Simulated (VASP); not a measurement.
# Ir (Fm-3m) in VASP: elastic constants with PBEsol

Aim: the elastic constants of Ir with PBEsol.

Program: VASP 6.6.1. These are calculated values, not measurements. Logs are shortened: lines on timing, memory, paths and dates and some standing lists are left out, and cuts for length are marked.

## 1. The cell of the first run

The structure is cubic, space group Fm-3m (No. 225). The conventional cell has a = 3.818 Å, b = 3.818 Å, c = 3.818 Å, α = 90.00°, β = 90.00°, γ = 90.00°. Ir (site symmetry m-3m) has 12 Ir at 2.70 Å within 3.6 Å.

## 2. Elastic constants, PBEsol

Contents of INCAR:

```
PREC = Accurate ; ENCUT = 600
EDIFF = 1E-8 ; ISMEAR = -1
SIGMA = 0.05 ; LREAL = F
LASPH = T ; NELM = 60
ALGO = Normal ; ISIF = 3
LWAVE = F ; LCHARG = T
GGA = PS ; NBANDS = 10
IBRION = 6 ; NFREE = 2
POTIM = 0.015 ; NSW = 1
```

Contents of KPOINTS:

```
regular mesh
0
Gamma
  24 24 24
```

Contents of POSCAR:

```
Ir
1.0
    0.0000000000      1.9087828396      1.9087828396
    1.9087828396      0.0000000000      1.9087828396
    1.9087828396      1.9087828396      0.0000000000
Ir
1
Direct
    0.0000000000      0.0000000000      0.0000000000
```

Potentials or basis: VASP PAW PBE potentials, release 64 (Ir).

On the command line:

```console
> cat potpaw_PBE.64/Ir/POTCAR > POTCAR
> mpirun -np 1 vasp_std > vasp.out
```

OUTCAR:

```text
PREC = Accurate
   ENCUT = 600
   EDIFF = 1E-8
   ISMEAR = -1
   LREAL = F
   LASPH = T
   NELM = 60
   ISIF = 3
   GGA = PS
   IBRION = 6
   NFREE = 2
   POTIM = 0.015
   NSW = 1

 ion  position               nearest neighbor table
   1  0.000  0.000  0.000-

  LATTYP: Found a face centered cubic cell.
 ALAT       =     3.8175656792

  Lattice vectors:

 A1 = (   0.0000000000,   1.9087828396,   1.9087828396)
 A2 = (   1.9087828396,   0.0000000000,   1.9087828396)
 A3 = (   1.9087828396,   1.9087828396,   0.0000000000)

Analysis of symmetry for initial positions (statically):
=====================================================================
 Subroutine PRICEL returns:
 Original cell was already a primitive cell.

 Routine SETGRP: Setting up the symmetry group for a
 face centered cubic supercell.

 Subroutine GETGRP returns: Found 48 space group operations
 (whereof 48 operations were pure point group operations)
 out of a pool of 48 trial point group operations.

The static configuration has the point symmetry O_h .

Analysis of symmetry for dynamics (positions and initial velocities):
=====================================================================
 Subroutine PRICEL returns:
 Original cell was already a primitive cell.

 Routine SETGRP: Setting up the symmetry group for a
 face centered cubic supercell.

 Subroutine GETGRP returns: Found 48 space group operations
 (whereof 48 operations were pure point group operations)
 out of a pool of 48 trial point group operations.

The dynamic configuration has the point symmetry O_h .

 Subroutine INISYM returns: Found 48 space group operations
 (whereof 48 operations are pure point group operations),
 and found     1 'primitive' translations

----------------------------------------------------------------------------------------

                                     Primitive cell

  volume of cell :      13.9091

  direct lattice vectors                    reciprocal lattice vectors
     0.000000000  1.908782840  1.908782840    -0.261947032  0.261947032  0.261947032
     1.908782840  0.000000000  1.908782840     0.261947032 -0.261947032  0.261947032
     1.908782840  1.908782840  0.000000000     0.261947032  0.261947032 -0.261947032

  length of vectors
     2.699426579  2.699426579  2.699426579     0.453705569  0.453705569  0.453705569

  position of ions in fractional coordinates (direct lattice)
     0.000000000  0.000000000  0.000000000

  ion indices of the primitive-cell ions
   primitive index   ion index
                 1           1

----------------------------------------------------------------------------------------

 KPOINTS: regular mesh

Automatic generation of k-mesh.
 Grid dimensions read from file:
 generate k-points for:   24   24   24

 Generating k-lattice:

  Cartesian coordinates                     Fractional coordinates (reciprocal lattice)
    -0.010914460  0.010914460  0.010914460     0.041666667  0.000000000  0.000000000
     0.010914460 -0.010914460  0.010914460     0.000000000  0.041666667  0.000000000
     0.010914460  0.010914460 -0.010914460     0.000000000  0.000000000  0.041666667

  Length of vectors
     0.018904399  0.018904399  0.018904399

  Shift w.r.t. Gamma in fractional coordinates (k-lattice)
     0.000000000  0.000000000  0.000000000

 Subroutine IBZKPT returns following result:
 ===========================================

 Found    413 irreducible k-points:

 Following reciprocal coordinates:
            Coordinates               Weight
  0.000000  0.000000  0.000000      1.000000
  0.041667  0.000000  0.000000      8.000000
  0.083333  0.000000  0.000000      8.000000
  0.125000  0.000000  0.000000      8.000000
  0.166667  0.000000  0.000000      8.000000
  0.208333  0.000000  0.000000      8.000000
[... 16 lines left out ...]
  0.416667  0.041667  0.000000     24.000000
  0.458333  0.041667  0.000000     24.000000
 [... further k-points ...]
   k-points           NKPTS =    413   k-points in BZ     NKDIM =    413   number of bands    NBANDS=     10
   number of dos      NEDOS =    301   number of ions     NIONS =      1
   total plane-waves  NPLWV =  13824
   dimension x,y,z NGX =    24 NGY =   24 NGZ =   24
   dimension x,y,z NGXF=    48 NGYF=   48 NGZF=   48
   ions per type =               1
   NGX,Y,Z   is equivalent  to a cutoff of  14.78, 14.78, 14.78 a.u.
[... 24 lines left out ...]
   EMIN   =  10.00;   EMAX   =-10.00  energy-range for DOS
   EFERMI =   0.00;   METHOD = LEGACY
   ISMEAR =    -1;   SIGMA  =   0.05  broadening in eV -4-tet -1-fermi 0-gaus
   EFERMI_NEDOS =   21; number of points for ismear=-14 and -15
   IALGO  =     38    algorithm
   IMIX   =      4    mixing-type and parameters
     AMIX     =   0.40;   BMIX     =  1.00
     AMIX_MAG =   1.60;   BMIX_MAG =  1.00
  volume/ion in A,a.u.               =      13.91        93.86
  Fermi-wavevector in a.u.,A,eV,Ry     =   1.415976  2.675806 27.279508  2.004987
  Thomas-Fermi vector in A             =   2.537358
   LORBIT       =      0    0 simple, 1 ext, 2 COOP (PROOUT), +10 PAW based schemes
   GGA     = PS    functional components
   LHFCALC =     F    Hartree Fock is set to
   AEXX    =    0.0000 exact exchange contribution
   IVDW    =     0    specifies the selected vdW correction
   LEPSILON=     F    determine dielectric tensor
   LRPA    =     F    only Hartree local field effects (RPA)
 finite differences with symmetry
 non-spin polarized calculation
  energy-cutoff  :      600.00
  volume of cell :       13.91
 maximum number of plane-waves:       487
 NGX is ok and might be reduce to    24
   NGX = 11   NGY = 11   NGZ = 11

--------------------------------------- Ionic step        1  -------------------------------------------

 number of electron       9.0000000 magnetization

 Free energy of the ion-electron system (eV)
  ---------------------------------------------------
  ext. energy  EPLUGINS =         0.00000000
  ---------------------------------------------------
  free energy    TOTEN  =        -9.81999330 eV

  energy without entropy =       -9.81252856  energy(sigma->0) =       -9.81626093

------------------------ aborting loop because EDIFF is reached ----------------------------------------

  FORCE on cell =-STRESS in cart. coord.  units (eV):
  Direction    XX          YY          ZZ          XY          YZ          ZX
  --------------------------------------------------------------------------------------
  -------------------------------------------------------------------------------------
  Total        0.4488101      0.4488101      0.4488101      0.0000000      0.0000000      0.0000000
  in kB       51.6979861     51.6979861     51.6979861      0.0000000      0.0000000      0.0000000
  external PRESSURE =      51.6979861 kB  Pullay stress =       0.0000000 kB
[... 86 lines left out ...]
  FREE ENERGIE OF THE ION-ELECTRON SYSTEM (eV)
  ---------------------------------------------------
  free  energy   TOTEN  =        -9.8064098582 eV

  energy  without entropy=       -9.7991423735  energy(sigma->0) =       -9.80277612

[... ionic steps 4 to 12 ...]

--------------------------------------- Ionic step       13  -------------------------------------------

 number of electron       9.0000000 magnetization

------------------------ aborting loop because EDIFF is reached ----------------------------------------
[... 65 lines left out ...]
--------------------------------------- Ionic step       15  -------------------------------------------

 number of electron       9.0000000 magnetization

 Free energy of the ion-electron system (eV)
  ---------------------------------------------------
  ext. energy  EPLUGINS =         0.00000000
  ---------------------------------------------------
  free energy    TOTEN  =        -9.81999335 eV

  energy without entropy =       -9.81252861  energy(sigma->0) =       -9.81626098

 E-fermi :  10.5480     XC(G=0): -14.2011

 val. band max:       10.5465013114   @ k =   0.4167   0.0833   0.0417
 cond. band min:      10.5539758078   @ k =  -0.3750   0.1250   0.0000
 fundamental gap:      0.0074744964
 Fermi energy:        10.5479971556

 k-point     1 :       0.0000    0.0000    0.0000
  band No.  band energies     occupation
      1      -0.8320      2.00000
      2       6.5390      2.00000
      3       6.5390      2.00000
      4       6.5390      2.00000
      5       9.3289      2.00000
      6       9.3289      2.00000
      7      24.8275      0.00000
      8      30.5033      0.00000
      9      30.5033      0.00000
     10      30.5033      0.00000
[... 287 lines left out ...]
 k-point    24 :       0.4583    0.0417    0.0000
  band No.  band energies     occupation
      1       2.2920      2.00000
      2       6.4045      2.00000
      3       6.5455      2.00000
      4       8.8833      2.00000
      5      11.4253      0.00000
      6      11.5321      0.00000
      7      18.5799      0.00000
      8      24.6785      0.00000
      9      30.5140      0.00000
     10      30.8735      0.00000

 [... further k-points ...]

------------------------ aborting loop because EDIFF is reached ----------------------------------------

  FORCE on cell =-STRESS in cart. coord.  units (eV):
  Direction    XX          YY          ZZ          XY          YZ          ZX
  --------------------------------------------------------------------------------------
  -------------------------------------------------------------------------------------
  Total        0.4487983      0.4487983      0.4487983      0.0000000      0.0000000      0.0000000
  in kB       51.6966239     51.6966239     51.6966239      0.0000000      0.0000000      0.0000000
  external PRESSURE =      51.6966239 kB  Pullay stress =       0.0000000 kB
[... 16 lines left out ...]
  FREE ENERGIE OF THE ION-ELECTRON SYSTEM (eV)
  ---------------------------------------------------
  free  energy   TOTEN  =        -9.8199933524 eV

  energy  without entropy=       -9.8125286064  energy(sigma->0) =       -9.81626098

 INTERNAL STRAIN TENSORS FROM STRAINED CELLS
 ============================================

 INTERNAL STRAIN TENSOR FOR ION    1 for displacements in x,y,z  (eV/Angst):
          X           Y           Z          XY          YZ          ZX
  --------------------------------------------------------------------------------
  x     0.00000    -0.00000     0.00000     0.00000     0.00000     0.00000
  y     0.00000    -0.00000    -0.00000    -0.00000     0.00000     0.00000
  z    -0.00000     0.00000    -0.00000    -0.00000     0.00000     0.00000

 INTERNAL STRAIN TENSORS FROM DISPLACED ATOMS
 ============================================

 INTERNAL STRAIN TENSOR FOR ION    1 for displacements in x,y,z  (eV/Angst):
          X           Y           Z          XY          YZ          ZX
  --------------------------------------------------------------------------------
  x     0.00000     0.00000     0.00000     0.00000     0.00000     0.00000
  y     0.00000     0.00000     0.00000     0.00000     0.00000     0.00000
  z     0.00000     0.00000     0.00000     0.00000     0.00000     0.00000

 Eigenvectors and eigenvalues of the dynamical matrix
 ----------------------------------------------------

   1 f/i=    0.000000 THz     0.000000 2PiTHz    0.000000 cm-1     0.000000 meV
             X         Y         Z           dx          dy          dz
      0.000000  0.000000  0.000000     0.408521    0.912749    0.000000

   2 f/i=    0.000000 THz     0.000000 2PiTHz    0.000000 cm-1     0.000000 meV
             X         Y         Z           dx          dy          dz
      0.000000  0.000000  0.000000     0.000000    0.000000    1.000000

   3 f/i=    0.000000 THz     0.000000 2PiTHz    0.000000 cm-1     0.000000 meV
             X         Y         Z           dx          dy          dz
      0.000000  0.000000  0.000000    -0.912749    0.408521    0.000000

--------------------------------------------------------------------------------------------------------

 ELASTIC MODULI CONTR FROM IONIC RELAXATION (kBar)
 Direction    XX          YY          ZZ          XY          YZ          ZX
 --------------------------------------------------------------------------------
 XX           0.0000      0.0000      0.0000      0.0000      0.0000      0.0000
 YY           0.0000      0.0000      0.0000      0.0000      0.0000      0.0000
 ZZ           0.0000      0.0000      0.0000      0.0000      0.0000      0.0000
 XY           0.0000      0.0000      0.0000      0.0000      0.0000      0.0000
 YZ           0.0000      0.0000      0.0000      0.0000      0.0000      0.0000
 ZX           0.0000      0.0000      0.0000      0.0000      0.0000      0.0000
 --------------------------------------------------------------------------------

 TOTAL ELASTIC MODULI (kBar)
 Direction    XX          YY          ZZ          XY          YZ          ZX
 --------------------------------------------------------------------------------
 XX        6758.4520   2775.0944   2775.0944      0.0000      0.0000     -0.0000
 YY        2775.0944   6758.4520   2775.0944     -0.0000     -0.0000     -0.0000
 ZZ        2775.0944   2775.0944   6758.4520      0.0000     -0.0000      0.0000
 XY           0.0000     -0.0000      0.0000   2927.8578     -0.0000     -0.0000
 YZ           0.0000     -0.0000     -0.0000     -0.0000   2927.8578     -0.0000
 ZX          -0.0000     -0.0000      0.0000     -0.0000     -0.0000   2927.8578
 --------------------------------------------------------------------------------
```

It took 26 min on 1 thread of Intel Xeon Platinum 8488C (Sapphire Rapids), shared host; peak memory 1.2 GiB.

What came out:

- Elastic constants C11, C12, C44: 681, 283, 293 GPa
- Voigt bulk modulus: 415 GPa

Elastic tensor in Voigt notation (GPa, in the Cartesian axes of the cell as first typed):
```
681 283 283   0   0   0
283 681 283   0   0   0
283 283 681   0   0   0
  0   0   0 293   0   0
  0   0   0   0 293   0
  0   0   0   0   0 293
```

Clamped-ion elastic tensor (GPa):
```
681 283 283   0   0   0
283 681 283   0   0   0
283 283 681   0   0   0
  0   0   0 293   0   0
  0   0   0   0 293   0
  0   0   0   0   0 293
```

Note on the elastic constants: the cell is under a pressure of 5.2 GPa, the mean of the first three numbers on the first "in kB" line of OUTCAR. With IBRION = 6, VASP's tables follow a convention in which the nine constants of the upper-left block (C11, C12, …, C33) lack the cell's pressure, while stability, moduli and sound speeds follow from the slopes of stress against strain, which include it. So 5.2 GPa was added to those nine, and the others, such as C44, are unchanged. That makes C11 681 GPa in place of 676, and the Voigt bulk modulus 415 GPa in place of 410. The table in the OUTCAR excerpt is as VASP printed it.

Caveat: the cell is under stress, which shifts elastic constants; the PAW data sets were made with another functional, which shifts forces and pressure a little; spin-orbit coupling is left out, which moves the levels of the heavy elements.
